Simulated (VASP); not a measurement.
# Zn3O4 (P6/mmm) in VASP: single point with PBE

Aim: the single point of Zn3O4 with PBE.

Program: VASP 6.6.1. These are calculated values, not measurements. Logs are shortened: lines on timing, memory, paths and dates and some standing lists are left out, and cuts for length are marked.

### Step 1. The cell of the first run

It takes space group P6/mmm (No. 191, hexagonal). Conventional cell: a = 5.403 Å, b = 5.403 Å, c = 3.236 Å, α = 90.00°, β = 90.00°, γ = 120.00°. Within 3.0 Å of Zn (site symmetry mmm) lie 8 O at 2.25 to 2.78 Å and 4 Zn at 2.70 Å. O (site symmetry 6mm) has 1 O at 1.35 Å within 1.8 Å. Within 3.3 Å of O (site symmetry -6m2) lie 6 Zn at 2.25 Å and 11 O at 3.12 to 3.26 Å.

The cell was generated, and may not be a known phase.

### Step 2. Single point, PBE

Contents of INCAR:

```
PREC = Accurate
ENCUT = 1340
EDIFF = 1E-6
ISMEAR = 0
SIGMA = 0.1
LREAL = False
LASPH = True
NELM = 120
ALGO = Normal
ISIF = 2
LWAVE = False
LCHARG = True
GGA = PE
LELF = True
LVHAR = True
NBANDS = 39
GGA_COMPAT = False
```

Contents of KPOINTS:

```
regular mesh
0
Gamma
  6 6 6
```

Contents of POSCAR:

```
Zn3O4
1.0
    5.4034902451      0.0000000000      0.0000000000
   -2.7017451226      4.6795598214      0.0000000000
    0.0000000000      0.0000000000      3.2359944571
Zn O
3 4
Direct
    0.0000000000      0.5000000000      0.0000000000
    0.5000000000      0.0000000000      0.0000000000
    0.5000000000      0.5000000000      0.0000000000
    0.0000000000      0.0000000000      0.2087979439
    0.0000000000      0.0000000000      0.7912020561
    0.3333333333      0.6666666667      0.5000000000
    0.6666666667      0.3333333333      0.5000000000
```

Potentials or basis: VASP PAW PBE potentials, release 64 (Zn, O_h).

Run with:

```
cat potpaw_PBE.64/Zn/POTCAR potpaw_PBE.64/O_h/POTCAR > POTCAR
mpirun -np 1 vasp_std > vasp.out
```

OUTCAR:

```text
PREC = Accurate
   ENCUT = 1340
   EDIFF = 1E-6
   ISMEAR = 0
   LREAL = False
   LASPH = True
   NELM = 120
   ISIF = 2
   GGA = PE

 ion  position               nearest neighbor table
   1  0.000  0.500  0.000-   6 2.25   7 2.25   6 2.25   7 2.25   3 2.70   3 2.70   2 2.70   2 2.70

   2  0.500  0.000  0.000-   6 2.25   7 2.25   6 2.25   7 2.25   1 2.70   1 2.70   3 2.70   3 2.70

   3  0.500  0.500  0.000-   6 2.25   7 2.25   6 2.25   7 2.25   1 2.70   1 2.70   2 2.70   2 2.70

   4  0.000  0.000  0.209-   5 1.35
   5  0.000  0.000  0.791-   4 1.35
   6  0.333  0.667  0.500-   1 2.25   1 2.25   2 2.25   2 2.25   3 2.25   3 2.25
   7  0.667  0.333  0.500-   1 2.25   1 2.25   2 2.25   2 2.25   3 2.25   3 2.25

  LATTYP: Found a hexagonal cell.
 ALAT       =     5.4034902451
 C/A-ratio  =     0.5988711574

  Lattice vectors:

 A1 = (   5.4034902451,   0.0000000000,   0.0000000000)
 A2 = (  -2.7017451226,   4.6795598214,   0.0000000000)
 A3 = (   0.0000000000,   0.0000000000,   3.2359944571)

Analysis of symmetry for initial positions (statically):
=====================================================================
 Subroutine PRICEL returns:
 Original cell was already a primitive cell.

 Routine SETGRP: Setting up the symmetry group for a
 hexagonal supercell.

 Subroutine GETGRP returns: Found 24 space group operations
 (whereof 24 operations were pure point group operations)
 out of a pool of 24 trial point group operations.

The static configuration has the point symmetry D_6h.

Analysis of symmetry for dynamics (positions and initial velocities):
=====================================================================
 Subroutine PRICEL returns:
 Original cell was already a primitive cell.

 Routine SETGRP: Setting up the symmetry group for a
 hexagonal supercell.

 Subroutine GETGRP returns: Found 24 space group operations
 (whereof 24 operations were pure point group operations)
 out of a pool of 24 trial point group operations.

The dynamic configuration has the point symmetry D_6h.

 Subroutine INISYM returns: Found 24 space group operations
 (whereof 24 operations are pure point group operations),
 and found     1 'primitive' translations

----------------------------------------------------------------------------------------

                                     Primitive cell
[... 104 lines left out ...]
   NSW    =      0    number of steps for IOM
   IBRION =     -1    ionic relax: 0-MD 1-quasi-New 2-CG
   NFREE  =      0    steps in history (QN), initial steepest desc. (CG)
   ISIF   =      2    stress and relaxation
   ISYM   =      2    0-nonsym 1-usesym 2-fastsym
   POTIM  = 0.5000    time-step for ionic-motion
   TEBEG  =    0.0;   TEEND  =   0.0 temperature during run
   PSTRESS=    0.0 pullay stress
   NELECT =      60.0000    total number of electrons
   NUPDOWN=      -1.0000    fix difference up-down
   EMIN   =  10.00;   EMAX   =-10.00  energy-range for DOS
   EFERMI =   0.00;   METHOD = LEGACY
   ISMEAR =     0;   SIGMA  =   0.10  broadening in eV -4-tet -1-fermi 0-gaus
   EFERMI_NEDOS =   21; number of points for ismear=-14 and -15
   IALGO  =     38    algorithm
   IMIX   =      4    mixing-type and parameters
     AMIX     =   0.40;   BMIX     =  1.00
     AMIX_MAG =   1.60;   BMIX_MAG =  1.00
  volume/ion in A,a.u.               =      11.69        78.88
  Fermi-wavevector in a.u.,A,eV,Ry     =   1.476260  2.789727 29.651772  2.179344
  Thomas-Fermi vector in A             =   2.590809
   LORBIT       =      0    0 simple, 1 ext, 2 COOP (PROOUT), +10 PAW based schemes
   GGA     = PE    functional components
   LHFCALC =     F    Hartree Fock is set to
   AEXX    =    0.0000 exact exchange contribution
   IVDW    =     0    specifies the selected vdW correction
   LEPSILON=     F    determine dielectric tensor
   LRPA    =     F    only Hartree local field effects (RPA)
 non-spin polarized calculation
 Gauss-broadening in eV      SIGMA  =   0.10
  energy-cutoff  :     1340.00
  volume of cell :       81.83
 maximum number of plane-waves:      9150
 NGX is ok and might be reduce to    70

 number of electron      60.0000000 magnetization

 Free energy of the ion-electron system (eV)
  ---------------------------------------------------
  ext. energy  EPLUGINS =         0.00000000
  ---------------------------------------------------
  free energy    TOTEN  =       -25.11381521 eV

  energy without entropy =      -25.09403346  energy(sigma->0) =      -25.10392434

 E-fermi :   3.4554     XC(G=0): -11.0480

 val. band max:        3.4429391691   @ k =   0.3333   0.0000   0.1667
 cond. band min:       3.5979975155   @ k =   0.3333   0.1667   0.5000
 fundamental gap:      0.1550583464
 Fermi energy:         3.4554214451

 k-point     1 :       0.0000    0.0000    0.0000
  band No.  band energies     occupation
      1     -20.3862      2.00000
      2     -15.9674      2.00000
      3     -15.3394      2.00000
      4      -9.2629      2.00000
      5      -5.5246      2.00000
      6      -5.0701      2.00000
[... 997 lines left out ...]
     38      10.9056      0.00000
     39      11.0242      0.00000

 [... further k-points ...]

------------------------ aborting loop because EDIFF is reached ----------------------------------------

  FORCE on cell =-STRESS in cart. coord.  units (eV):
  Direction    XX          YY          ZZ          XY          YZ          ZX
  --------------------------------------------------------------------------------------
  -------------------------------------------------------------------------------------
  Total        0.0324241      0.0324241      0.0163086     -0.0000000     -0.0000000      0.0000000
  in kB        0.6348792      0.6348792      0.3193303     -0.0000000     -0.0000000      0.0000000
  external PRESSURE =       0.5296963 kB  Pullay stress =       0.0000000 kB

 VOLUME and BASIS-vectors are now :
 -----------------------------------------------------------------------------
  energy-cutoff  :     1340.00
  volume of cell :       81.83
      direct lattice vectors                 reciprocal lattice vectors
     5.403490245  0.000000000  0.000000000     0.185065570  0.106847656  0.000000000
    -2.701745123  4.679559821  0.000000000     0.000000000  0.213695313  0.000000000
     0.000000000  0.000000000  3.235994457     0.000000000  0.000000000  0.309024015

 POSITION                                       TOTAL-FORCE (eV/Angst)
 -----------------------------------------------------------------------------------
     -1.35087      2.33978      0.00000        -0.000000      0.000000      0.000000
      2.70175      0.00000      0.00000        -0.000000      0.000000      0.000000
      1.35087      2.33978      0.00000        -0.000000      0.000000      0.000000
      0.00000      0.00000      0.67567         0.000000     -0.000000      0.015187
      0.00000      0.00000      2.56033        -0.000000      0.000000     -0.015187
     -0.00000      3.11971      1.61800         0.000000     -0.000000      0.000000
      2.70175      1.55985      1.61800        -0.000000      0.000000      0.000000
 -----------------------------------------------------------------------------------
    total drift:                                0.000000     -0.000000      0.000000

  FREE ENERGIE OF THE ION-ELECTRON SYSTEM (eV)
  ---------------------------------------------------
  free  energy   TOTEN  =       -25.1138152120 eV

  energy  without entropy=      -25.0940334600  energy(sigma->0) =      -25.10392434
```

OSZICAR:

```text
N       E                     dE             d eps       ncg     rms          rms(c)
DAV:   1     0.893729171450E+03    0.89373E+03   -0.50707E+04  2191   0.410E+03
DAV:   2     0.162310069068E+03   -0.73142E+03   -0.69973E+03  2184   0.844E+02
DAV:   3    -0.127573041698E+02   -0.17507E+03   -0.16517E+03  2758   0.271E+02
DAV:   4    -0.303705398903E+02   -0.17613E+02   -0.17124E+02  2473   0.840E+01
DAV:   5    -0.308102722000E+02   -0.43973E+00   -0.43715E+00  2689   0.134E+01    0.156E+01
DAV:   6    -0.256636198491E+02    0.51467E+01   -0.32973E+01  3640   0.749E+01    0.111E+01
DAV:   7    -0.258559442783E+02   -0.19232E+00   -0.17763E+01  2943   0.234E+01    0.798E+00
DAV:   8    -0.252131647953E+02    0.64278E+00   -0.17865E+00  2861   0.854E+00    0.425E+00
DAV:   9    -0.252449402935E+02   -0.31775E-01   -0.17838E+00  2957   0.820E+00    0.341E+00
DAV:  10    -0.251209104805E+02    0.12403E+00   -0.92874E-01  2946   0.495E+00    0.769E-01
DAV:  11    -0.251131635538E+02    0.77469E-02   -0.68569E-02  2901   0.204E+00    0.174E-01
DAV:  12    -0.251137902557E+02   -0.62670E-03   -0.97589E-03  2609   0.667E-01    0.102E-01
DAV:  13    -0.251138371832E+02   -0.46927E-04   -0.60462E-04  2539   0.171E-01    0.647E-02
DAV:  14    -0.251138128754E+02    0.24308E-04   -0.19584E-04  2932   0.887E-02    0.155E-02
DAV:  15    -0.251138184559E+02   -0.55805E-05   -0.51654E-05  2866   0.506E-02    0.175E-02
DAV:  16    -0.251138159870E+02    0.24689E-05   -0.69981E-06  2615   0.284E-02    0.773E-03
DAV:  17    -0.251138152120E+02    0.77503E-06   -0.28488E-06  1879   0.131E-02
   1 F= -.25113815E+02 E0= -.25103924E+02  d E =-.197818E-01
```

Wall time 6.5 min (1 thread of Intel Xeon Platinum 8488C (Sapphire Rapids), shared host); peak memory 0.62 GiB.

What came out:

```
Free energy            : -25.1138 eV
Pressure               : 0.1 GPa
Largest force          : 0.015 eV/Å
Band gap on the k mesh : zero (bands 30 and 31 overlap by 0.61 eV)
```

Forces on the atoms (eV/Å):
```
Zn   0.000  0.000  0.000
Zn   0.000  0.000  0.000
Zn   0.000  0.000  0.000
O    0.000  0.000  0.015
O    0.000  0.000 -0.015
O    0.000  0.000  0.000
O    0.000  0.000  0.000
```

Caveat: semilocal functionals underestimate gaps, and a narrow one can read as zero.

The gap in the log of VASP goes by the Fermi energy; the results here count the filled bands.